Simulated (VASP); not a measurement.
# H6C2S in VASP: notebook

H6C2S is run at these levels: LDA; tasks: single point.

All numbers are computed with VASP 6.6.1; they aren't measurements. Logs are shortened: lines on timing, memory, paths and dates and some standing lists are left out, and cuts for length are marked.

## (1) The cell of the first run

The cell holds an amorphous packing of atoms, 27 atoms: a = 7.767 Å, b = 7.767 Å, c = 7.767 Å, α = 90.00°, β = 90.00°, γ = 90.00°.

## (2) Single point, LDA

Contents of INCAR:

```
PREC     = Accurate       # precision mode
ENCUT    = 520            # plane-wave cutoff, eV
EDIFF    = 1E-6           # SCF threshold, eV
ISMEAR   = -1             # smearing method
SIGMA    = 0.02           # smearing width, eV
LREAL    = Auto         
LASPH    = True           # aspherical terms in the spheres
NELM     = 60             # most SCF steps
ALGO     = Normal         # electronic algorithm
ISIF     = 2              # what is computed and relaxed
LWAVE    = False          # write WAVECAR
LCHARG   = False          # write CHGCAR
NBANDS   = 49             # bands
```

Contents of KPOINTS:

```
Automatic mesh
0
Gamma
  1 1 1
```

Contents of POSCAR:

```
H6C2S
1.0
    7.7672530000      0.0000000000      0.0000000000
    0.0000000000      7.7672530000      0.0000000000
    0.0000000000      0.0000000000      7.7672530000
S H C
3 18 6
Direct
    0.1112233630      0.0066561499      0.1344490774
    0.6755026520      0.2400333812      0.1666612379
    0.1421094433      0.6653961188      0.7417937848
    0.2244165344      0.0958511330      0.2282145309
    0.0093340593      0.1480317430      0.1129743038
    0.7547069730      0.1497698092      0.2923041132
    0.5320027557      0.2696706287      0.2651774057
    0.2615210294      0.5336893236      0.7053458926
    0.0223373695      0.5427530171      0.7303225478
    0.5868998988      1.0280339780      0.7745209278
    0.4825901770      0.8965203013      0.5980621463
    0.8096298653      0.8057288722      0.8096684890
    0.7340561715      0.6911838716      0.6126361533
    0.8604457715      0.2125075622      0.7799539940
    0.7566381577      0.1984614123      0.5665194632
    1.1427592226      0.2449900885      0.6367502127
    1.0216095703      0.2111686075      0.4228393230
    0.2774468657      0.6932566765      0.3518875978
    0.5012454210      0.6049757875      0.3992788699
    0.4089476679      0.8721744998      0.1289258892
    0.6358361186      0.8097586109      0.1850332415
    0.5857540626      0.9168234896      0.6894200562
    0.7131865024      0.7950816074      0.7068522166
    0.8749554057      0.2091730500      0.6409730699
    1.0232060163      0.2232191999      0.5603139231
    0.4207407690      0.6945055092      0.3271298102
    0.4944991492      0.7887988199      0.2090443043
```

Potentials or basis: VASP PAW LDA potentials, release 64 (S, H, C).

The run is started by

```bash
$ cat potpaw_LDA.64/S/POTCAR potpaw_LDA.64/H/POTCAR potpaw_LDA.64/C/POTCAR > POTCAR
$ mpirun -np 1 vasp_gam > vasp.out
```

OUTCAR:

```text
PREC = Accurate
   ENCUT = 520
   EDIFF = 1E-6
   ISMEAR = -1
   LREAL = Auto
   LASPH = True
   NELM = 60
   ISIF = 2

 ion  position               nearest neighbor table
   1  0.111  0.007  0.134-   4 1.34   5 1.36
   2  0.676  0.240  0.167-   6 1.35   7 1.37
   3  0.142  0.665  0.742-   9 1.33   8 1.41
   4  0.224  0.096  0.228-   1 1.34
   5  0.009  0.148  0.113-   1 1.36
   6  0.755  0.150  0.292-   2 1.35
   7  0.532  0.270  0.265-   2 1.37
   8  0.262  0.534  0.705-   3 1.41
   9  0.022  0.543  0.730-   3 1.33
[... 10 lines left out ...]
  20  0.409  0.872  0.129-  27 1.12
  21  0.636  0.810  0.185-  27 1.13
  22  0.586  0.917  0.689-  11 1.08  10 1.09  23 1.38
  23  0.713  0.795  0.707-  12 1.10  13 1.10  22 1.38
  24  0.875  0.209  0.641-  14 1.09  15 1.09  25 1.32
  25  0.023  0.223  0.560-  17 1.07  16 1.12  24 1.32
  26  0.421  0.695  0.327-  19 1.09  18 1.13  27 1.31
  27  0.494  0.789  0.209-  20 1.12  21 1.13  26 1.31

  LATTYP: Found a simple cubic cell.
 ALAT       =     7.7672530000

  Lattice vectors:

 A1 = (   7.7672530000,   0.0000000000,   0.0000000000)
 A2 = (   0.0000000000,   7.7672530000,   0.0000000000)
 A3 = (   0.0000000000,   0.0000000000,   7.7672530000)

Analysis of symmetry for initial positions (statically):
=====================================================================
 Subroutine PRICEL returns:
 Original cell was already a primitive cell.

 Routine SETGRP: Setting up the symmetry group for a
 simple cubic supercell.

 Subroutine GETGRP returns: Found  1 space group operations
 (whereof  1 operations were pure point group operations)
 out of a pool of 48 trial point group operations.

The static configuration has the point symmetry C_1 .

Analysis of symmetry for dynamics (positions and initial velocities):
=====================================================================
 Subroutine PRICEL returns:
 Original cell was already a primitive cell.

 Routine SETGRP: Setting up the symmetry group for a
 simple cubic supercell.

 Subroutine GETGRP returns: Found  1 space group operations
 (whereof  1 operations were pure point group operations)
 out of a pool of 48 trial point group operations.

The dynamic configuration has the point symmetry C_1 .

 Subroutine INISYM returns: Found  1 space group operations
 (whereof  1 operations are pure point group operations),
 and found     1 'primitive' translations

----------------------------------------------------------------------------------------

                                     Primitive cell

  volume of cell :     468.6001

  direct lattice vectors                    reciprocal lattice vectors
     7.767253000  0.000000000  0.000000000     0.128745645  0.000000000  0.000000000
     0.000000000  7.767253000  0.000000000     0.000000000  0.128745645  0.000000000
     0.000000000  0.000000000  7.767253000     0.000000000  0.000000000  0.128745645

  length of vectors
     7.767253000  7.767253000  7.767253000     0.128745645  0.128745645  0.128745645

  position of ions in fractional coordinates (direct lattice)
     0.111223363  0.006656150  0.134449077
     0.675502652  0.240033381  0.166661238
     0.142109443  0.665396119  0.741793785
     0.224416534  0.095851133  0.228214531
     0.009334059  0.148031743  0.112974304
     0.754706973  0.149769809  0.292304113
[... 19 lines left out ...]
     0.420740769  0.694505509  0.327129810
     0.494499149  0.788798820  0.209044304

  ion indices of the primitive-cell ions
   primitive index   ion index
                 1           1
                 2           2
                 3           3
                 4           4
                 5           5
                 6           6
[... 19 lines left out ...]
                26          26
                27          27

----------------------------------------------------------------------------------------

 KPOINTS: Automatic mesh

Automatic generation of k-mesh.
 Grid dimensions read from file:
 generate k-points for:    1    1    1

 Generating k-lattice:

  Cartesian coordinates                     Fractional coordinates (reciprocal lattice)
     0.128745645  0.000000000  0.000000000     1.000000000  0.000000000  0.000000000
     0.000000000  0.128745645  0.000000000     0.000000000  1.000000000  0.000000000
     0.000000000  0.000000000  0.128745645     0.000000000  0.000000000  1.000000000

  Length of vectors
     0.128745645  0.128745645  0.128745645

  Shift w.r.t. Gamma in fractional coordinates (k-lattice)
     0.000000000  0.000000000  0.000000000

 Subroutine IBZKPT returns following result:
 ===========================================

 Found      1 irreducible k-points:

 Following reciprocal coordinates:
            Coordinates               Weight
  0.000000  0.000000  0.000000      1.000000
   k-points           NKPTS =      1   k-points in BZ     NKDIM =      1   number of bands    NBANDS=     49
   number of dos      NEDOS =    301   number of ions     NIONS =     27
   total plane-waves  NPLWV = 216000
   dimension x,y,z NGX =    60 NGY =   60 NGZ =   60
   dimension x,y,z NGXF=   120 NGYF=  120 NGZF=  120
   ions per type =               3  18   6
   NGX,Y,Z   is equivalent  to a cutoff of  12.84, 12.84, 12.84 a.u.
   NGXF,Y,Z  is equivalent  to a cutoff of  25.68, 25.68, 25.68 a.u.
 SYSTEM =  unknown system
   PREC   = accura    normal or accurate (medium, high low for compatibility)
   ISTART =      0    job   : 0-new  1-cont  2-samecut
   ICHARG =      2    charge: 1-file 2-atom 10-const
   ISPIN  =      1    spin polarized calculation?
   LNONCOLLINEAR =      F non collinear calculations
   LSORBIT =      F    spin-orbit coupling
   LASPH  =      T    aspherical Exc in radial PAW
   ENCUT  =  520.0 eV  38.22 Ry    6.18 a.u.  14.44 14.44 14.44*2*pi/ulx,y,z
   NELM   =     60;   NELMIN=  2; NELMDL= -5     # of ELM steps
   EDIFF  = 0.1E-05   stopping-criterion for ELM
   LREAL  =      T    real-space projection
   EDIFFG = 0.1E-04   stopping-criterion for IOM
   NSW    =      0    number of steps for IOM
   IBRION =     -1    ionic relax: 0-MD 1-quasi-New 2-CG
   NFREE  =      0    steps in history (QN), initial steepest desc. (CG)
   ISIF   =      2    stress and relaxation
   ISYM   =      2    0-nonsym 1-usesym 2-fastsym
   POTIM  = 0.5000    time-step for ionic-motion
   TEBEG  =    0.0;   TEEND  =   0.0 temperature during run
   PSTRESS=    0.0 pullay stress
   NELECT =      60.0000    total number of electrons
   NUPDOWN=      -1.0000    fix difference up-down
   EMIN   =  10.00;   EMAX   =-10.00  energy-range for DOS
   EFERMI =   0.00;   METHOD = LEGACY
   ISMEAR =    -1;   SIGMA  =   0.02  broadening in eV -4-tet -1-fermi 0-gaus
   EFERMI_NEDOS =   21; number of points for ismear=-14 and -15
   IALGO  =     38    algorithm
   IMIX   =      4    mixing-type and parameters
     AMIX     =   0.40;   BMIX     =  1.00
     AMIX_MAG =   1.60;   BMIX_MAG =  1.00
  volume/ion in A,a.u.               =      17.36       117.12
  Fermi-wavevector in a.u.,A,eV,Ry     =   0.825134  1.559277  9.263473  0.680846
  Thomas-Fermi vector in A             =   1.936940
   LORBIT       =      0    0 simple, 1 ext, 2 COOP (PROOUT), +10 PAW based schemes
   GGA     = CA    functional components
   LHFCALC =     F    Hartree Fock is set to
   AEXX    =    0.0000 exact exchange contribution
   IVDW    =     0    specifies the selected vdW correction
   LEPSILON=     F    determine dielectric tensor
   LRPA    =     F    only Hartree local field effects (RPA)
 non-spin polarized calculation
  energy-cutoff  :      520.00
  volume of cell :      468.60
 maximum number of plane-waves:      6279
 NGX is ok and might be reduce to    60
   NGX = 29   NGY = 29   NGZ = 29

 number of electron      59.9999999 magnetization

 Free energy of the ion-electron system (eV)
  ---------------------------------------------------
  ext. energy  EPLUGINS =         0.00000000
  ---------------------------------------------------
  free energy    TOTEN  =      -135.15737762 eV

  energy without entropy =     -135.15737762  energy(sigma->0) =     -135.15737762

 E-fermi :  -2.9203     XC(G=0):  -5.9979

 val. band max:       -3.4227286170   @ k =   0.0000   0.0000   0.0000
 cond. band min:       0.5039279974   @ k =   0.0000   0.0000   0.0000
 fundamental gap:      3.9266566144
 Fermi energy:        -2.9203341321

 k-point     1 :       0.0000    0.0000    0.0000
  band No.  band energies     occupation
      1     -16.3707      2.00000
      2     -16.1263      2.00000
      3     -15.9726      2.00000
      4     -15.8734      2.00000
      5     -15.6977      2.00000
      6     -15.4954      2.00000
[... 34 lines left out ...]
     41       3.1922      0.00000
     42       3.5628      0.00000
 [bands above 42 left out]

------------------------ aborting loop because EDIFF is reached ----------------------------------------

  FORCE on cell =-STRESS in cart. coord.  units (eV):
  Direction    XX          YY          ZZ          XY          YZ          ZX
  --------------------------------------------------------------------------------------
  -------------------------------------------------------------------------------------
  Total       -4.4444181     -2.6708672      1.3791613      3.4957075     -0.8510597     -0.0511330
  in kB      -15.1957848     -9.1318867      4.7154516     11.9520751     -2.9098344     -0.1748273
  external PRESSURE =      -6.5374066 kB  Pullay stress =       0.0000000 kB

 VOLUME and BASIS-vectors are now :
 -----------------------------------------------------------------------------
  energy-cutoff  :      520.00
  volume of cell :      468.60
      direct lattice vectors                 reciprocal lattice vectors
     7.767253000  0.000000000  0.000000000     0.128745645  0.000000000  0.000000000
     0.000000000  7.767253000  0.000000000     0.000000000  0.128745645  0.000000000
     0.000000000  0.000000000  7.767253000     0.000000000  0.000000000  0.128745645

 POSITION                                       TOTAL-FORCE (eV/Angst)
 -----------------------------------------------------------------------------------
      0.86390      0.05170      1.04430        -0.444932     -0.079025     -0.348998
      5.24680      1.86440      1.29450        -0.340185      0.144080      0.112693
      1.10380      5.16830      5.76170         1.189701     -0.803426     -0.233592
      1.74310      0.74450      1.77260         0.282066      0.221847      0.229626
      0.07250      1.14980      0.87750         0.122879     -0.129208     -0.000620
      5.86200      1.16330      2.27040        -0.033633     -0.125400      0.115714
[... 19 lines left out ...]
      3.26800      5.39440      2.54090        -0.784916     -0.954103      0.668806
      3.84090      6.12680      1.62370         0.133356      1.815043     -1.297683
 -----------------------------------------------------------------------------------
    total drift:                               -0.004342      0.014684     -0.025531

  FREE ENERGIE OF THE ION-ELECTRON SYSTEM (eV)
  ---------------------------------------------------
  free  energy   TOTEN  =      -135.1573776187 eV

  energy  without entropy=     -135.1573776187  energy(sigma->0) =     -135.15737762
```

Run time: 67 s. Hardware: 1 thread of AMD EPYC 7R13, shared host; peak memory 0.32 GiB.

Results:

- Free energy: -135.1574 eV
- Pressure: -0.7 GPa
- Largest force: 3.145 eV/Å
- Band gap on the k mesh: 3.93 eV

Forces on the atoms (eV/Å):
```
S   -0.445 -0.079 -0.349
S   -0.340  0.144  0.113
S    1.190 -0.803 -0.234
H    0.282  0.222  0.230
H    0.123 -0.129 -0.001
H   -0.034 -0.125  0.116
H    0.412 -0.047 -0.215
H   -0.571  1.037  0.284
H   -0.605 -0.220 -0.067
H   -0.295  0.110  0.257
H   -0.227  0.215 -0.529
H    0.062  0.124 -0.097
H   -0.336 -0.048  0.208
H    0.053  0.056  0.359
H   -0.281 -0.199 -0.028
H   -0.273 -0.273 -0.597
H    0.454  0.135 -0.819
H    0.952 -0.015 -0.234
H   -0.010 -0.135  0.518
H    0.488 -0.190  0.123
H   -0.794 -0.587  0.228
C    2.148 -2.218  0.598
C   -1.421  1.741 -0.385
C   -0.354  0.224 -0.021
C    0.474  0.200  1.172
C   -0.785 -0.954  0.669
C    0.133  1.815 -1.298
```

Caveat: the k points lie up to 0.81 Å⁻¹ apart.

## (3) Single point, LDA

Contents of INCAR:

```
SYSTEM = H6C2S
PREC     = Accurate       ! precision mode
ENCUT    = 520            ! plane-wave cutoff, eV
EDIFF    = 1E-6           ! SCF threshold, eV
ISMEAR   = -1             ! smearing method
SIGMA    = 0.02           ! smearing width, eV
LREAL    = Auto         
LASPH    = .True.         ! aspherical terms in the spheres
NELM     = 60             ! most SCF steps
ALGO     = Normal         ! electronic algorithm
ISIF     = 2              ! what is computed and relaxed
LWAVE    = .False.        ! write WAVECAR
LCHARG   = .False.        ! write CHGCAR
NBANDS   = 49             ! bands
```

Contents of KPOINTS:

```
regular mesh
0
Gamma
  1 1 1
  0 0 0
```

Contents of POSCAR:

```
H6C2S
1.0
    7.7672530000      0.0000000000      0.0000000000
    0.0000000000      7.7672530000      0.0000000000
    0.0000000000      0.0000000000      7.7672530000
S H C
3 18 6
Direct
    0.1000482410     -0.0113038677      0.1516366211
    0.6694387321      0.2199104368      0.1544432761
    0.1348610635      0.6745370596      0.7408668161
    0.2262575971      0.1115452271      0.1388006802
   -0.0143808886      0.1152016034      0.1275483108
    0.5536191495      0.1743344784      0.2726961514
    0.6754254046      0.3869965353      0.2041905935
    0.3019471620      0.6770475997      0.7649808755
    0.1325565164      0.5318225118      0.6407542023
    0.5401137313      0.9772309464      0.8284782278
    0.4481120932      0.8483823045      0.6697863453
    0.8118957886      0.7855415550      0.7977208931
    0.7111909449      0.6951749866      0.5955902299
    0.9067169564      0.1897453321      0.7847690812
    0.7906141335      0.1044899658      0.5880328605
    1.1367854247      0.3036594791      0.6092372683
    1.0325915739      0.2017959245      0.4053556644
    0.2578260294      0.6487235577      0.3960988525
    0.4776334696      0.7166755093      0.4469791315
    0.3137531377      0.7292282098      0.0802986590
    0.5209048810      0.8311947609      0.1398821437
    0.5615498813      0.8753158935      0.7406865722
    0.7028739762      0.7820396735      0.7121307881
    0.8973056498      0.1838230324      0.6465477563
    1.0288193265      0.2363255066      0.5415170589
    0.3756926677      0.7098777393      0.3488234515
    0.4047119361      0.7543722343      0.1858958373
```

Potentials or basis: VASP PAW LDA potentials, release 64 (S, H, C).

The run is started by

```bash
$ cat potpaw_LDA.64/S/POTCAR potpaw_LDA.64/H/POTCAR potpaw_LDA.64/C/POTCAR > POTCAR
$ mpirun -np 1 vasp_gam > vasp.out
```

It took 65 s on 1 thread of AMD EPYC 7R13, shared host; peak memory 0.33 GiB.

The run converged. Its results:

```
Free energy            : -135.0157 eV
Pressure               : -0.2 GPa
Largest force          : 2.959 eV/Å
Band gap on the k mesh : 4.18 eV
```

Forces in eV/Å, atoms in the order of the input:
```
S    0.563  0.305 -0.103
S    0.320  0.122 -0.512
S   -1.447  0.209  0.077
H   -0.101 -0.514  0.045
H   -0.593  0.213 -0.093
H   -0.277 -0.013  0.429
H   -0.135 -0.091  0.059
H    1.160 -0.180  0.069
H    0.167 -0.018  0.061
H    0.304  0.784  1.408
H   -1.001 -0.018 -1.231
H    0.808  0.282  0.107
H   -0.127  0.307  0.994
H   -0.119  0.343  0.638
H    0.553  0.585  0.533
H   -0.191 -0.389 -0.682
H    0.051  0.230 -0.119
H   -0.110 -0.037 -0.327
H   -0.082  0.450 -0.075
H   -0.152  0.034  0.265
H   -0.596 -0.856  0.596
C    0.992 -1.212 -0.544
C   -0.971 -0.047 -0.696
C    1.076 -0.492 -2.712
C   -1.324 -0.273  2.427
C    0.582 -0.391 -0.166
C    0.650  0.664 -0.447
```

Stress tensor (GPa, compression positive):
```
 0.33 -0.67  0.82
-0.67 -0.61  0.36
 0.82  0.36 -0.46
```

Levels at points of the mesh, in eV from the valence-band top:
```csv
k point,band 28,band 29,band 30,band 31,band 32,band 33
"(0.00, 0.00, 0.00)",-0.35,-0.05,0.00,4.18,4.22,4.53
```

Caveat: the k points lie up to 0.81 Å⁻¹ apart.
